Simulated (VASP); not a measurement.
# TaAl5B (P4/mmm) in VASP: a series of runs, part 3 of 3

VASP 6.6.1. Earlier steps stand in the parts before.

## 6. Single point, PBE

This run uses another cell than the first one, of 21.22 Å³/atom.

INCAR

```
SYSTEM = TaAl5B
PREC = Accurate ; ENCUT = 500
EDIFF = 1E-6 ; ISMEAR = 0
SIGMA = 0.2 ; LREAL = .False.
LASPH = .True. ; NELM = 120
ALGO = Normal ; ISIF = 2
LWAVE = .False. ; LCHARG = .False.
GGA = PE ; NBANDS = 24
GGA_COMPAT = .False.
```

KPOINTS

```
Automatic mesh
0
Gamma
  3 3 4
  0 0 0
```

POSCAR

```
TaAl5B
1.0
    5.9491152900      0.0000000000      0.0000000000
    0.0000000000      5.9491152900      0.0000000000
    0.0000000000      0.0000000000      4.1975296126
Ta Al B
1 5 1
Direct
    0.5000000000      0.5000000000      0.5000000000
    0.3005956421      0.0000000000      0.5000000000
    0.6994043579      0.0000000000      0.5000000000
    0.0000000000      0.3005956421      0.5000000000
    0.0000000000      0.6994043579      0.5000000000
    0.0000000000      0.0000000000      0.0000000000
    0.5000000000      0.5000000000      0.0000000000
```

Potentials or basis: VASP PAW PBE potentials, release 64 (Ta_pv, Al, B).

Launch:

```bash
> cat potpaw_PBE.64/Ta_pv/POTCAR potpaw_PBE.64/Al/POTCAR potpaw_PBE.64/B/POTCAR > POTCAR
> mpirun -np 1 vasp_std > vasp.out
```

OUTCAR:

```text
SYSTEM = TaAl5B
   PREC = Accurate
   ENCUT = 500
   EDIFF = 1E-6
   ISMEAR = 0
   LREAL = .False.
   LASPH = .True.
   NELM = 120
   ISIF = 2
   GGA = PE

 ion  position               nearest neighbor table
   1  0.500  0.500  0.500-   7 2.10   7 2.10   4 3.20   5 3.20   2 3.20   3 3.20   2 3.20   3 3.20
                             4 3.20   5 3.20
   2  0.301  0.000  0.500-   3 2.37   4 2.53   5 2.53   6 2.76   6 2.76   1 3.20   1 3.20
   3  0.699  0.000  0.500-   2 2.37   4 2.53   5 2.53   6 2.76   6 2.76   1 3.20   1 3.20
   4  0.000  0.301  0.500-   5 2.37   3 2.53   2 2.53   6 2.76   6 2.76   1 3.20   1 3.20
   5  0.000  0.699  0.500-   4 2.37   3 2.53   2 2.53   6 2.76   6 2.76   1 3.20   1 3.20
   6  0.000  0.000  0.000-   2 2.76   3 2.76   4 2.76   5 2.76   2 2.76   3 2.76   4 2.76   5 2.76

   7  0.500  0.500  0.000-   1 2.10   1 2.10

  LATTYP: Found a simple tetragonal cell.
 ALAT       =     5.9491152900
 C/A-ratio  =     0.7055720738

  Lattice vectors:

 A1 = (   5.9491152900,   0.0000000000,   0.0000000000)
 A2 = (   0.0000000000,   5.9491152900,   0.0000000000)
 A3 = (   0.0000000000,   0.0000000000,   4.1975296126)

Analysis of symmetry for initial positions (statically):
=====================================================================
 Subroutine PRICEL returns:
 Original cell was already a primitive cell.

 Routine SETGRP: Setting up the symmetry group for a
 simple tetragonal supercell.

 Subroutine GETGRP returns: Found 16 space group operations
 (whereof 16 operations were pure point group operations)
 out of a pool of 16 trial point group operations.

The static configuration has the point symmetry D_4h.

Analysis of symmetry for dynamics (positions and initial velocities):
=====================================================================
 Subroutine PRICEL returns:
 Original cell was already a primitive cell.

 Routine SETGRP: Setting up the symmetry group for a
 simple tetragonal supercell.

 Subroutine GETGRP returns: Found 16 space group operations
 (whereof 16 operations were pure point group operations)
 out of a pool of 16 trial point group operations.

The dynamic configuration has the point symmetry D_4h.

 Subroutine INISYM returns: Found 16 space group operations
 (whereof 16 operations are pure point group operations),
 and found     1 'primitive' translations

----------------------------------------------------------------------------------------

                                     Primitive cell

  volume of cell :     148.5589

  direct lattice vectors                    reciprocal lattice vectors
     5.949115290  0.000000000  0.000000000     0.168092221  0.000000000  0.000000000
     0.000000000  5.949115290  0.000000000     0.000000000  0.168092221  0.000000000
     0.000000000  0.000000000  4.197529613     0.000000000  0.000000000  0.238235365

  length of vectors
     5.949115290  5.949115290  4.197529613     0.168092221  0.168092221  0.238235365

  position of ions in fractional coordinates (direct lattice)
     0.500000000  0.500000000  0.500000000
     0.300595642  0.000000000  0.500000000
     0.699404358  0.000000000  0.500000000
     0.000000000  0.300595642  0.500000000
     0.000000000  0.699404358  0.500000000
     0.000000000  0.000000000  0.000000000
[... 44 lines left out ...]
  0.333333  0.000000  0.250000      8.000000
  0.333333  0.333333  0.250000      8.000000
  0.000000  0.000000  0.500000      1.000000
  0.333333  0.000000  0.500000      4.000000
  0.333333  0.333333  0.500000      4.000000
   k-points           NKPTS =      9   k-points in BZ     NKDIM =      9   number of bands    NBANDS=     24
   number of dos      NEDOS =    301   number of ions     NIONS =      7
   total plane-waves  NPLWV =  73728
   dimension x,y,z NGX =    48 NGY =   48 NGZ =   32
   dimension x,y,z NGXF=    96 NGYF=   96 NGZF=   64
   ions per type =               1   5   1
   NGX,Y,Z   is equivalent  to a cutoff of  13.41, 13.41, 12.67 a.u.
   NGXF,Y,Z  is equivalent  to a cutoff of  26.83, 26.83, 25.35 a.u.
 SYSTEM =  TaAl5B
   PREC   = accura    normal or accurate (medium, high low for compatibility)
   ISTART =      0    job   : 0-new  1-cont  2-samecut
   ICHARG =      2    charge: 1-file 2-atom 10-const
   ISPIN  =      1    spin polarized calculation?
   LNONCOLLINEAR =      F non collinear calculations
   LSORBIT =      F    spin-orbit coupling
   LASPH  =      T    aspherical Exc in radial PAW
   ENCUT  =  500.0 eV  36.75 Ry    6.06 a.u.  10.85 10.85  7.65*2*pi/ulx,y,z
   NELM   =    120;   NELMIN=  2; NELMDL= -5     # of ELM steps
   EDIFF  = 0.1E-05   stopping-criterion for ELM
   LREAL  =      F    real-space projection
   EDIFFG = 0.1E-04   stopping-criterion for IOM
   NSW    =      0    number of steps for IOM
   IBRION =     -1    ionic relax: 0-MD 1-quasi-New 2-CG
   NFREE  =      0    steps in history (QN), initial steepest desc. (CG)
   ISIF   =      2    stress and relaxation
   ISYM   =      2    0-nonsym 1-usesym 2-fastsym
   POTIM  = 0.5000    time-step for ionic-motion
   TEBEG  =    0.0;   TEEND  =   0.0 temperature during run
   PSTRESS=    0.0 pullay stress
   NELECT =      29.0000    total number of electrons
   NUPDOWN=      -1.0000    fix difference up-down
   EMIN   =  10.00;   EMAX   =-10.00  energy-range for DOS
   EFERMI =   0.00;   METHOD = LEGACY
   ISMEAR =     0;   SIGMA  =   0.20  broadening in eV -4-tet -1-fermi 0-gaus
   EFERMI_NEDOS =   21; number of points for ismear=-14 and -15
   IALGO  =     38    algorithm
   IMIX   =      4    mixing-type and parameters
     AMIX     =   0.40;   BMIX     =  1.00
     AMIX_MAG =   1.60;   BMIX_MAG =  1.00
  volume/ion in A,a.u.               =      21.22       143.22
  Fermi-wavevector in a.u.,A,eV,Ry     =   0.949674  1.794624 12.270838  0.901881
  Thomas-Fermi vector in A             =   2.077979
   LORBIT       =      0    0 simple, 1 ext, 2 COOP (PROOUT), +10 PAW based schemes
   GGA     = PE    functional components
   LHFCALC =     F    Hartree Fock is set to
   AEXX    =    0.0000 exact exchange contribution
   IVDW    =     0    specifies the selected vdW correction
   LEPSILON=     F    determine dielectric tensor
   LRPA    =     F    only Hartree local field effects (RPA)
 non-spin polarized calculation
 Gauss-broadening in eV      SIGMA  =   0.20
  energy-cutoff  :      500.00
  volume of cell :      148.56
 maximum number of plane-waves:      3794
 NGX is ok and might be reduce to    48
   NGX = 21   NGY = 21   NGZ = 15

 number of electron      29.0000000 magnetization

 Free energy of the ion-electron system (eV)
  ---------------------------------------------------
  ext. energy  EPLUGINS =         0.00000000
  ---------------------------------------------------
  free energy    TOTEN  =       -31.13297075 eV

  energy without entropy =      -31.06527314  energy(sigma->0) =      -31.09912194

 E-fermi :   4.2039     XC(G=0):  -9.2304

 val. band max:        4.1380205024   @ k =   0.0000   0.0000   0.0000
 cond. band min:       4.2542080769   @ k =   0.3333   0.0000   0.5000
 fundamental gap:      0.1161875745
 Fermi energy:         4.2038518310

 k-point     1 :       0.0000    0.0000    0.0000
  band No.  band energies     occupation
      1     -30.4328      2.00000
      2     -30.4328      2.00000
      3     -30.0969      2.00000
      4      -5.3212      2.00000
      5      -2.3868      2.00000
      6      -0.8149      2.00000
[... 232 lines left out ...]
     23       8.7339      0.00000
     24       8.8106      0.00000

------------------------ aborting loop because EDIFF is reached ----------------------------------------

  FORCE on cell =-STRESS in cart. coord.  units (eV):
  Direction    XX          YY          ZZ          XY          YZ          ZX
  --------------------------------------------------------------------------------------
  -------------------------------------------------------------------------------------
  Total        0.6794478      0.6794478      0.5061953      0.0000000      0.0000000     -0.0000000
  in kB        7.3277082      7.3277082      5.4592146      0.0000000      0.0000000     -0.0000000
  external PRESSURE =       6.7048770 kB  Pullay stress =       0.0000000 kB

 VOLUME and BASIS-vectors are now :
 -----------------------------------------------------------------------------
  energy-cutoff  :      500.00
  volume of cell :      148.56
      direct lattice vectors                 reciprocal lattice vectors
     5.949115290  0.000000000  0.000000000     0.168092221  0.000000000  0.000000000
     0.000000000  5.949115290  0.000000000     0.000000000  0.168092221  0.000000000
     0.000000000  0.000000000  4.197529613     0.000000000  0.000000000  0.238235365

 POSITION                                       TOTAL-FORCE (eV/Angst)
 -----------------------------------------------------------------------------------
      2.97456      2.97456      2.09876        -0.000000      0.000000      0.000000
      1.78828      0.00000      2.09876        -0.025950      0.000000      0.000000
      4.16084      0.00000      2.09876         0.025950      0.000000     -0.000000
      0.00000      1.78828      2.09876         0.000000     -0.025950     -0.000000
      0.00000      4.16084      2.09876         0.000000      0.025950     -0.000000
      0.00000      0.00000      0.00000        -0.000000      0.000000      0.000000
      2.97456      2.97456      0.00000        -0.000000      0.000000      0.000000
 -----------------------------------------------------------------------------------
    total drift:                                0.000000     -0.000000     -0.000000

  FREE ENERGIE OF THE ION-ELECTRON SYSTEM (eV)
  ---------------------------------------------------
  free  energy   TOTEN  =       -31.1329707493 eV

  energy  without entropy=      -31.0652731360  energy(sigma->0) =      -31.09912194
```

Wall time 19 s (1 thread of Intel Xeon 6975P-C (Granite Rapids), shared host); peak memory 0.25 GiB.

Results:

* Free energy: -31.1330 eV
* Pressure: 0.7 GPa
* Largest force: 0.026 eV/Å
* Band gap on the k mesh: zero (an odd number of electrons rules out a gap without spin polarisation)

Forces on the atoms (eV/Å):
```
Ta   0.000  0.000  0.000
Al  -0.026  0.000  0.000
Al   0.026  0.000  0.000
Al   0.000 -0.026  0.000
Al   0.000  0.026  0.000
Al   0.000  0.000  0.000
B    0.000  0.000  0.000
```

Levels at points of the mesh, in eV from the Fermi level:
```
           k point  band 12  band 13  band 14  band 15  band 16  band 17  band 18  band 19
(0.00, 0.00, 0.00)    -0.07    -0.07     0.37     0.74     0.74     1.79     1.91     2.02
(0.00, 0.00, 0.50)    -2.21    -2.21    -1.39    -0.35    -0.35     0.20     1.74     1.74
```

Caveat: the k points lie up to 0.37 Å⁻¹ apart, too coarse for converged energies and pressures of a metal; spin-orbit coupling is left out, which moves the levels of the heavy elements.

## 7. Single point, PBE

This run uses another cell than the first one, of 16.19 Å³/atom.

INCAR

```
PREC = Accurate ; ENCUT = 500
EDIFF = 1E-6 ; ISMEAR = 0
SIGMA = 0.2 ; LREAL = F
LASPH = T ; NELM = 120
ALGO = Normal ; ISIF = 2
LWAVE = F ; LCHARG = F
GGA = PE ; NBANDS = 24
GGA_COMPAT = F
```

KPOINTS

```
Automatic mesh
0
Gamma
  4 4 3
```

POSCAR

```
TaAl5B
1.0
    3.7891168211      0.0000000000      0.0000000000
    0.0000000000      3.7891168211      0.0000000000
    0.0000000000      0.0000000000      7.8947396810
Ta Al B
1 5 1
Direct
    0.0000000000      0.0000000000      0.5000000000
    0.0000000000      0.5000000000      0.2470610349
    0.0000000000      0.5000000000      0.7529389651
    0.5000000000      0.0000000000      0.2470610349
    0.5000000000      0.0000000000      0.7529389651
    0.5000000000      0.5000000000      0.0000000000
    0.0000000000      0.0000000000      0.0000000000
```

Potentials or basis: VASP PAW PBE potentials, release 64 (Ta_pv, Al, B).

Launch:

```bash
> cat potpaw_PBE.64/Ta_pv/POTCAR potpaw_PBE.64/Al/POTCAR potpaw_PBE.64/B/POTCAR > POTCAR
> mpirun -np 1 vasp_std > vasp.out
```

OUTCAR:

```text
PREC = Accurate
   ENCUT = 500
   EDIFF = 1E-6
   ISMEAR = 0
   LREAL = F
   LASPH = T
   NELM = 120
   ISIF = 2
   GGA = PE

 ion  position               nearest neighbor table
   1  0.000  0.000  0.500-   2 2.75   3 2.75   4 2.75   5 2.75   2 2.75   3 2.75   4 2.75   5 2.75

   2  0.000  0.500  0.247-   4 2.68   4 2.68   4 2.68   4 2.68   7 2.72   7 2.72   6 2.72   6 2.72
                             1 2.75   1 2.75
   3  0.000  0.500  0.753-   5 2.68   5 2.68   5 2.68   5 2.68   7 2.72   7 2.72   6 2.72   6 2.72
                             1 2.75   1 2.75
   4  0.500  0.000  0.247-   2 2.68   2 2.68   2 2.68   2 2.68   6 2.72   7 2.72   7 2.72   6 2.72
                             1 2.75   1 2.75
   5  0.500  0.000  0.753-   3 2.68   3 2.68   3 2.68   3 2.68   6 2.72   7 2.72   7 2.72   6 2.72
[... 526 lines left out ...]
  in kB       -0.6576387     -0.6576387      0.9236000      0.0000000      0.0000000      0.0000000
  external PRESSURE =      -0.1305592 kB  Pullay stress =       0.0000000 kB

 VOLUME and BASIS-vectors are now :
 -----------------------------------------------------------------------------
  energy-cutoff  :      500.00
  volume of cell :      113.35
      direct lattice vectors                 reciprocal lattice vectors
     3.789116821  0.000000000  0.000000000     0.263913742  0.000000000  0.000000000
     0.000000000  3.789116821  0.000000000     0.000000000  0.263913742  0.000000000
     0.000000000  0.000000000  7.894739681     0.000000000  0.000000000  0.126666621

 POSITION                                       TOTAL-FORCE (eV/Angst)
 -----------------------------------------------------------------------------------
      0.00000      0.00000      3.94737         0.000000     -0.000000      0.000000
      0.00000      1.89456      1.95048         0.000000      0.000000     -0.001228
      0.00000      1.89456      5.94426         0.000000      0.000000      0.001228
      1.89456      0.00000      1.95048        -0.000000     -0.000000     -0.001228
      1.89456      0.00000      5.94426         0.000000     -0.000000      0.001228
      1.89456      1.89456      0.00000         0.000000     -0.000000      0.000000
      0.00000      0.00000      0.00000         0.000000     -0.000000      0.000000
 -----------------------------------------------------------------------------------
    total drift:                               -0.000000     -0.000000      0.000000

  FREE ENERGIE OF THE ION-ELECTRON SYSTEM (eV)
  ---------------------------------------------------
  free  energy   TOTEN  =       -34.2215116896 eV

  energy  without entropy=      -34.1535885769  energy(sigma->0) =      -34.18755013
```

OSZICAR:

```text
N       E                     dE             d eps       ncg     rms          rms(c)
DAV:   1     0.998077508963E+02    0.99808E+02   -0.12191E+04   576   0.992E+02
DAV:   2    -0.310775957437E+02   -0.13089E+03   -0.12561E+03   688   0.213E+02
DAV:   3    -0.355357958867E+02   -0.44582E+01   -0.43166E+01   784   0.337E+01
DAV:   4    -0.356257357726E+02   -0.89940E-01   -0.89838E-01   664   0.483E+00
DAV:   5    -0.356274655224E+02   -0.17297E-02   -0.17296E-02   776   0.740E-01    0.116E+01
DAV:   6    -0.348703062524E+02    0.75716E+00   -0.80786E+00   680   0.120E+01    0.590E+00
DAV:   7    -0.343462310559E+02    0.52408E+00   -0.44647E+00   728   0.719E+00    0.388E+00
DAV:   8    -0.342245511114E+02    0.12168E+00   -0.33985E-01   712   0.305E+00    0.744E-01
DAV:   9    -0.342225203439E+02    0.20308E-02   -0.28876E-02   712   0.796E-01    0.358E-01
DAV:  10    -0.342216997966E+02    0.82055E-03   -0.49167E-03   672   0.365E-01    0.147E-01
DAV:  11    -0.342215394947E+02    0.16030E-03   -0.12428E-03   712   0.165E-01    0.672E-02
DAV:  12    -0.342215114967E+02    0.27998E-04   -0.18724E-04   752   0.661E-02    0.281E-02
DAV:  13    -0.342215125685E+02   -0.10718E-05   -0.14269E-05   720   0.196E-02    0.653E-03
DAV:  14    -0.342215116896E+02    0.87895E-06   -0.13363E-06   488   0.506E-03
   1 F= -.34221512E+02 E0= -.34187550E+02  d E =-.679231E-01
```

It took 16 s on 1 thread of Intel Xeon 6975P-C (Granite Rapids), shared host; peak memory 0.22 GiB.

What came out:

```
Free energy            : -34.2215 eV
Pressure               : 0.0 GPa
Band gap on the k mesh : zero (an odd number of electrons rules out a gap without spin polarisation)
```

Stress tensor (GPa, compression positive):
```
-0.07  0.00  0.00
 0.00 -0.07  0.00
 0.00  0.00  0.09
```

Caveat: the k points lie up to 0.41 Å⁻¹ apart, too coarse for converged energies and pressures of a metal; spin-orbit coupling is left out, which moves the levels of the heavy elements.

## 8. Overview

```csv
cell,k mesh,gap on the mesh (eV),pressure (GPa),largest force (eV/Å)
"a = 3.868, b = 3.868, c = 7.022 Å, 7 atoms, atomic positions A",4 × 4 × 3,none,-0.5,0.01
"a = 3.865, b = 3.865, c = 7.018 Å, 7 atoms, atomic positions A",4 × 4 × 3,none,-0.2,0.04
"a = 3.214, b = 3.214, c = 10.624 Å, 7 atoms, atomic positions B",5 × 5 × 2,none,-0.2,0.01
"a = 3.923, b = 3.923, c = 7.327 Å, 7 atoms, atomic positions C",4 × 4 × 3,none,0.0,0.01
"a = 5.949, b = 5.949, c = 4.198 Å, 7 atoms, atomic positions D",3 × 3 × 4,none,0.7,0.03
"a = 3.789, b = 3.789, c = 7.895 Å, 7 atoms, atomic positions E",4 × 4 × 3,none,0.0,-
```

Alike in all rows: task single point; level PBE; potentials or basis VASP PAW PBE potentials, release 64 (Ta_pv, Al, B); no spin polarisation; cutoff (eV) 500; smearing gaussian 0.2 eV.

Caveats: all runs use coarse meshes; spin-orbit coupling is left out, which moves the levels of the heavy elements.

Total energies depend on the potentials used, so only differences within one code and one set of settings carry meaning.
